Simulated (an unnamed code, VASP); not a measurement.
# HPt16 in VASP and in the unnamed code

```xyz
17
Lattice="5.5494 0.0000 0.0000 2.7747 4.8059 0.0000 0.0000 0.0000 19.7966" Properties=species:S:1:pos:R:3 pbc="T T T"
Pt    0.0000    0.0000    6.5000
Pt    2.7747    0.0000    6.5000
Pt    1.3873    2.4029    6.5000
Pt    4.1620    2.4029    6.5000
Pt    1.3873    0.8010    8.7655
Pt    4.1620    0.8010    8.7655
Pt    2.7747    3.2039    8.7655
Pt    5.5494    3.2039    8.7655
Pt    5.5494    1.6020   11.0310
Pt    2.7747    1.6020   11.0310
Pt    6.9367    4.0049   11.0310
Pt    4.1620    4.0049   11.0310
Pt    0.0000    0.0000   13.2966
Pt    2.7747    0.0000   13.2966
Pt    1.3873    2.4029   13.2966
Pt    4.1620    2.4029   13.2966
H     0.6937    0.4005   14.3466
```

Alike in both runs: task single point; functional PBE; k mesh 6 × 6 × 1; occupations gaussian, width 0.1 eV; no spin polarisation.

|  | VASP | unnamed code |
| --- | --- | --- |
| version | VASP 6.6.1 | unnamed code |
| potentials or method | VASP PAW PBE potentials, release 64 (Pt, H) | scalar-relativistic, plane waves, PAW |
| plane-wave cutoff (eV) | 400 | 420 |
| valence electrons in the cell | 161 | 289 |

The unnamed code gave:

```
rms of the force components (eV/Å) : 1.616
```

Question: Which values does VASP return?

Answer: rms of the force components (eV/Å): 1.627.

Atom by atom the forces differ by 0.015 eV/Å (rms over components). With one functional, cell and mesh, what is left measures potentials, basis and numerics. VASP's potentials hold 161 valence electrons a cell and the unnamed code's 289, so a difference there can come from the potentials and not from the codes.

Neither program's run includes spin-orbit coupling.

Cost of the runs:

|  | VASP | unnamed code |
| --- | --- | --- |
| wall time | not given | 14 s |
| run on | 1 core | 8 threads |
| processor | Intel Xeon 8259CL | Intel Xeon Platinum 8259CL (Skylake/Cascade Lake) |
| launch command | `mpirun -np 1 vasp_std > vasp.out` | `dft run input.yaml --threads 8 --pin off --max-ram 24576MiB --backend cpu --events-out ev --progress --plain --runs-dir out` |

Each run was timed once on a host shared with other jobs, which can slow it. A time includes anything else that the run computed. The unnamed code was a development build. These times show the scale of the cost.
